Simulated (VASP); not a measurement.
# PtSe2 in VASP: single point with PBE+D3(BJ)

Aim: the single point of PtSe2 with PBE+D3(BJ).

Program: VASP 6.6.1. These are calculated values, not measurements. Logs are shortened: lines on timing, memory, paths and dates and some standing lists are left out, and cuts for length are marked.

## (1) The cell of the first run

The cell holds a sheet with vacuum, 3 atoms: a = 3.707 Å, b = 3.707 Å, c = 29.040 Å, α = 90.00°, β = 90.00°, γ = 120.00°.

## (2) Single point, PBE+D3(BJ)

INCAR reads:

```
SYSTEM = PtSe2
  PREC = Accurate
  ENCUT = 400
  EDIFF = 1E-6
  ISMEAR = 0
  SIGMA = 0.03
  LREAL = .FALSE.
  LASPH = .TRUE.
  NELM = 120
  ALGO = Normal
  ISIF = 2
  LWAVE = .FALSE.
  LCHARG = .FALSE.
  LDIPOL = .TRUE.
  IDIPOL = 3
  DIPOL = 0.5 0.5 0.286
  GGA = PE
  IVDW = 12
  NBANDS = 18
  GGA_COMPAT = .FALSE.
  NELMDL = -8
```

KPOINTS reads:

```
regular mesh
0
G
  12 12 1
  0 0 0
```

POSCAR reads:

```
PtSe2
1.0
    3.7069206458      0.0000000000      0.0000000000
   -1.8534603229      3.2102874491      0.0000000000
    0.0000000000      0.0000000000     29.0400000030
Se Pt
2 1
Direct
    0.3333333333      0.6666666667      0.2405458529
    0.6666666667      0.3333333333      0.3317681967
    0.0000000000      0.0000000000      0.2861570248
```

Potentials or basis: VASP PAW PBE potentials, release 64 (Se, Pt).

Run with:

```
cat potpaw_PBE.64/Se/POTCAR potpaw_PBE.64/Pt/POTCAR > POTCAR
mpirun -np 1 vasp_std > vasp.out
```

OUTCAR:

```text
SYSTEM = PtSe2
   PREC = Accurate
   ENCUT = 400
   EDIFF = 1E-6
   ISMEAR = 0
   LREAL = .FALSE.
   LASPH = .TRUE.
   NELM = 120
   ISIF = 2
   GGA = PE
   IVDW = 12
   NELMDL = -8
 IVDW          = 12

 ion  position               nearest neighbor table
   1  0.333  0.667  0.241-   3 2.52   3 2.52   3 2.52
   2  0.667  0.333  0.332-   3 2.52   3 2.52   3 2.52
   3  0.000  0.000  0.286-   1 2.52   2 2.52   2 2.52   1 2.52   2 2.52   1 2.52

  LATTYP: Found a hexagonal cell.
 ALAT       =     3.7069206458
 C/A-ratio  =     7.8339955931

  Lattice vectors:

 A1 = (   3.7069206458,   0.0000000000,   0.0000000000)
 A2 = (  -1.8534603229,   3.2102874491,   0.0000000000)
 A3 = (   0.0000000000,   0.0000000000,  29.0400000030)

Analysis of symmetry for initial positions (statically):
=====================================================================
 Subroutine PRICEL returns:
 Original cell was already a primitive cell.

 Routine SETGRP: Setting up the symmetry group for a
 hexagonal supercell.

 Subroutine GETGRP returns: Found 12 space group operations
 (whereof  6 operations were pure point group operations)
 out of a pool of 24 trial point group operations.

The static configuration has the point symmetry C_3v.
 The point group associated with its full space group is D_3d.

Analysis of symmetry for dynamics (positions and initial velocities):
=====================================================================
 Subroutine PRICEL returns:
 Original cell was already a primitive cell.

 Routine SETGRP: Setting up the symmetry group for a
 hexagonal supercell.

 Subroutine GETGRP returns: Found 12 space group operations
 (whereof  6 operations were pure point group operations)
 out of a pool of 24 trial point group operations.

The dynamic configuration has the point symmetry C_3v.
 The point group associated with its full space group is D_3d.

 Subroutine INISYM returns: Found 12 space group operations
 (whereof  6 operations are pure point group operations),
 and found     1 'primitive' translations

----------------------------------------------------------------------------------------

                                     Primitive cell

  volume of cell :     345.5842

  direct lattice vectors                    reciprocal lattice vectors
     3.706920646  0.000000000  0.000000000     0.269765688  0.155749293  0.000000000
    -1.853460323  3.210287449  0.000000000     0.000000000  0.311498586  0.000000000
     0.000000000  0.000000000 29.040000003     0.000000000  0.000000000  0.034435262

  length of vectors
     3.706920646  3.706920646 29.040000003     0.311498586  0.311498586  0.034435262

  position of ions in fractional coordinates (direct lattice)
     0.333333333  0.666666667  0.240545853
     0.666666667  0.333333333  0.331768197
     0.000000000  0.000000000  0.286157025

  ion indices of the primitive-cell ions
   primitive index   ion index
                 1           1
                 2           2
                 3           3

----------------------------------------------------------------------------------------

 KPOINTS: regular mesh

Automatic generation of k-mesh.
 Grid dimensions read from file:
 generate k-points for:   12   12    1

 Generating k-lattice:

  Cartesian coordinates                     Fractional coordinates (reciprocal lattice)
     0.022480474  0.012979108  0.000000000     0.083333333  0.000000000  0.000000000
     0.000000000  0.025958215  0.000000000     0.000000000  0.083333333  0.000000000
     0.000000000  0.000000000  0.034435262     0.000000000  0.000000000  1.000000000

  Length of vectors
     0.025958215  0.025958215  0.034435262

  Shift w.r.t. Gamma in fractional coordinates (k-lattice)
     0.000000000  0.000000000  0.000000000

 Subroutine IBZKPT returns following result:
 ===========================================

 Found     19 irreducible k-points:

 Following reciprocal coordinates:
            Coordinates               Weight
  0.000000  0.000000  0.000000      1.000000
  0.083333  0.000000  0.000000      6.000000
  0.166667  0.000000  0.000000      6.000000
  0.250000  0.000000  0.000000      6.000000
  0.333333  0.000000  0.000000      6.000000
  0.416667  0.000000  0.000000      6.000000
[... 11 lines left out ...]
  0.333333  0.250000  0.000000     12.000000
  0.333333  0.333333  0.000000      2.000000
   k-points           NKPTS =     19   k-points in BZ     NKDIM =     19   number of bands    NBANDS=     18
   number of dos      NEDOS =    301   number of ions     NIONS =      3
   total plane-waves  NPLWV = 110592
   dimension x,y,z NGX =    24 NGY =   24 NGZ =  192
   dimension x,y,z NGXF=    48 NGYF=   48 NGZF=  384
   ions per type =               2   1
   NGX,Y,Z   is equivalent  to a cutoff of  10.76, 10.76, 10.99 a.u.
   NGXF,Y,Z  is equivalent  to a cutoff of  21.53, 21.53, 21.98 a.u.
 SYSTEM =  PtSe2
   PREC   = accura    normal or accurate (medium, high low for compatibility)
   ISTART =      0    job   : 0-new  1-cont  2-samecut
   ICHARG =      2    charge: 1-file 2-atom 10-const
   ISPIN  =      1    spin polarized calculation?
   LNONCOLLINEAR =      F non collinear calculations
   LSORBIT =      F    spin-orbit coupling
   LASPH  =      T    aspherical Exc in radial PAW
   ENCUT  =  400.0 eV  29.40 Ry    5.42 a.u.   6.05  6.05 47.36*2*pi/ulx,y,z
   NELM   =    120;   NELMIN=  2; NELMDL= -8     # of ELM steps
   EDIFF  = 0.1E-05   stopping-criterion for ELM
   LREAL  =      F    real-space projection
   EDIFFG = 0.1E-04   stopping-criterion for IOM
   NSW    =      0    number of steps for IOM
   IBRION =     -1    ionic relax: 0-MD 1-quasi-New 2-CG
   NFREE  =      0    steps in history (QN), initial steepest desc. (CG)
   ISIF   =      2    stress and relaxation
   ISYM   =      2    0-nonsym 1-usesym 2-fastsym
   POTIM  = 0.5000    time-step for ionic-motion
   TEBEG  =    0.0;   TEEND  =   0.0 temperature during run
   PSTRESS=    0.0 pullay stress
   NELECT =      22.0000    total number of electrons
   NUPDOWN=      -1.0000    fix difference up-down
   EMIN   =  10.00;   EMAX   =-10.00  energy-range for DOS
   EFERMI =   0.00;   METHOD = LEGACY
   ISMEAR =     0;   SIGMA  =   0.03  broadening in eV -4-tet -1-fermi 0-gaus
   EFERMI_NEDOS =   21; number of points for ismear=-14 and -15
   IALGO  =     38    algorithm
   IMIX   =      4    mixing-type and parameters
     AMIX     =   0.40;   BMIX     =  1.00
     AMIX_MAG =   1.60;   BMIX_MAG =  1.00
  volume/ion in A,a.u.               =     115.19       777.37
  Fermi-wavevector in a.u.,A,eV,Ry     =   0.653679  1.235274  5.813716  0.427296
  Thomas-Fermi vector in A             =   1.723995
   LORBIT       =      0    0 simple, 1 ext, 2 COOP (PROOUT), +10 PAW based schemes
   GGA     = PE    functional components
   LHFCALC =     F    Hartree Fock is set to
   AEXX    =    0.0000 exact exchange contribution
   IVDW    =    12    specifies the selected vdW correction
   LEPSILON=     F    determine dielectric tensor
   LRPA    =     F    only Hartree local field effects (RPA)
 non-spin polarized calculation
 Gauss-broadening in eV      SIGMA  =   0.03
  energy-cutoff  :      400.00
  volume of cell :      345.58
 maximum number of plane-waves:      6378
   NGX = 13   NGY = 13   NGZ = 95

 dipolmoment           0.000000      0.000000     -0.000001 electrons x Angstroem

 number of electron      21.9999999 magnetization

 dipolmoment           0.000000      0.000000      0.000006 electrons x Angstroem

 Free energy of the ion-electron system (eV)
  ---------------------------------------------------
  ext. energy  EPLUGINS =         0.00000000
  ---------------------------------------------------
  free energy    TOTEN  =       -14.28729790 eV

  energy without entropy =      -14.28729790  energy(sigma->0) =      -14.28729790

 E-fermi :  -3.5432     XC(G=0):  -2.3521

 val. band max:       -3.6973603349   @ k =   0.0833   0.0000   0.0000
 cond. band min:      -2.3288468496   @ k =   0.2500   0.0000   0.0000
 fundamental gap:      1.3685134853
 Fermi energy:        -3.5431582276

 k-point     1 :       0.0000    0.0000    0.0000
  band No.  band energies     occupation
      1     -17.7460      2.00000
      2     -15.9813      2.00000
      3      -8.8525      2.00000
      4      -8.7943      2.00000
      5      -8.7943      2.00000
      6      -6.5809      2.00000
[... 10 lines left out ...]
     17       1.9436      0.00000
     18       2.4069      0.00000

 k-point     2 :       0.0833    0.0000    0.0000
  band No.  band energies     occupation
      1     -17.6709      2.00000
      2     -15.9847      2.00000
      3      -8.8138      2.00000
      4      -8.7740      2.00000
      5      -8.7494      2.00000
      6      -6.6854      2.00000
[... 10 lines left out ...]
     17       2.2970      0.00000
     18       2.5418      0.00000

 k-point     3 :       0.1667    0.0000    0.0000
  band No.  band energies     occupation
      1     -17.4551      2.00000
      2     -15.9951      2.00000
      3      -8.8367      2.00000
      4      -8.6311      2.00000
      5      -8.5597      2.00000
      6      -7.0695      2.00000
[... 10 lines left out ...]
     17       2.6194      0.00000
     18       2.7273      0.00000

 k-point     4 :       0.2500    0.0000    0.0000
  band No.  band energies     occupation
      1     -17.1298      2.00000
      2     -16.0128      2.00000
      3      -8.8419      2.00000
      4      -8.4910      2.00000
      5      -8.3131      2.00000
      6      -7.6429      2.00000
[... 270 lines left out ...]
      4      -8.5540      2.00000
      5      -8.1215      2.00000
      6      -7.4404      2.00000
[... 10 lines left out ...]
     17       4.7284      0.00000
     18       4.7934      0.00000

 k-point    18 :       0.3333    0.2500    0.0000
  band No.  band energies     occupation
      1     -16.1485      2.00000
      2     -16.0769      2.00000
      3      -9.2270      2.00000
      4      -8.5885      2.00000
      5      -8.2127      2.00000
      6      -7.2827      2.00000
[... 10 lines left out ...]
     17       4.9443      0.00000
     18       5.3809      0.00000

 k-point    19 :       0.3333    0.3333    0.0000
  band No.  band energies     occupation
      1     -16.0818      2.00000
      2     -16.0817      2.00000
      3      -8.9849      2.00000
      4      -8.6093      2.00000
      5      -8.6093      2.00000
      6      -7.1772      2.00000
[... 10 lines left out ...]
     17       5.0751      0.00000
     18       5.3093      0.00000

------------------------ aborting loop because EDIFF is reached ----------------------------------------

 vacuum level on the upper side and lower side of the slab       (xc-potential included)        -0.006        -0.007

 Edisp (eV)   -0.89590

 E8    (eV) :    -0.4116

  FORCE on cell =-STRESS in cart. coord.  units (eV):
  Direction    XX          YY          ZZ          XY          YZ          ZX
  --------------------------------------------------------------------------------------
  -------------------------------------------------------------------------------------
  Total      -0.03313    -0.03313    -0.02894     0.00000     0.00000    -0.00000
  in kB      -0.15360    -0.15360    -0.13417     0.00000     0.00000    -0.00000
  external pressure =       -0.15 kB  Pullay stress =        0.00 kB

 VOLUME and BASIS-vectors are now :
 -----------------------------------------------------------------------------
  energy-cutoff  :      400.00
  volume of cell :      345.58
      direct lattice vectors                 reciprocal lattice vectors
     3.706920646  0.000000000  0.000000000     0.269765688  0.155749293  0.000000000
    -1.853460323  3.210287449  0.000000000     0.000000000  0.311498586  0.000000000
     0.000000000  0.000000000 29.040000003     0.000000000  0.000000000  0.034435262

 POSITION                                       TOTAL-FORCE (eV/Angst)
 -----------------------------------------------------------------------------------
     -0.00000      2.14019      6.98545        -0.000000      0.000000     -0.000132
      1.85346      1.07010      9.63455         0.000000      0.000000      0.000132
      0.00000      0.00000      8.31000         0.000000      0.000000      0.000000
 -----------------------------------------------------------------------------------
    total drift:                               -0.000000     -0.000000      0.000037

  FREE ENERGIE OF THE ION-ELECTRON SYSTEM (eV)
  ---------------------------------------------------
  free  energy   TOTEN  =       -15.1831945005 eV

  energy  without entropy=      -15.1831945005  energy(sigma->0) =      -15.18319450

 vacuum level on the upper side and lower side of the slab         1.947         1.947
```

It used 160 s of CPU time on 1 thread of Intel Xeon 8481C, with other jobs on the host.

Results:

```yaml
Free_energy: -15.1832 eV
Band_gap_on_the_k_mesh: 1.37 eV (least direct gap 1.66 eV)
Dispersion_energy_per_atom: -0.299 eV
```

Levels at points of the mesh, in eV from the valence-band top:
```
           k point  band 9  band 10  band 11  band 12  band 13  band 14
(0.00, 0.00, 0.00)   -0.68     0.00     0.00     2.96     2.96     4.50
(0.50, 0.00, 0.00)   -1.97    -1.80    -1.47     2.40     2.69     4.66
```

Caveat: spin-orbit coupling is left out, which moves the levels of the heavy elements.
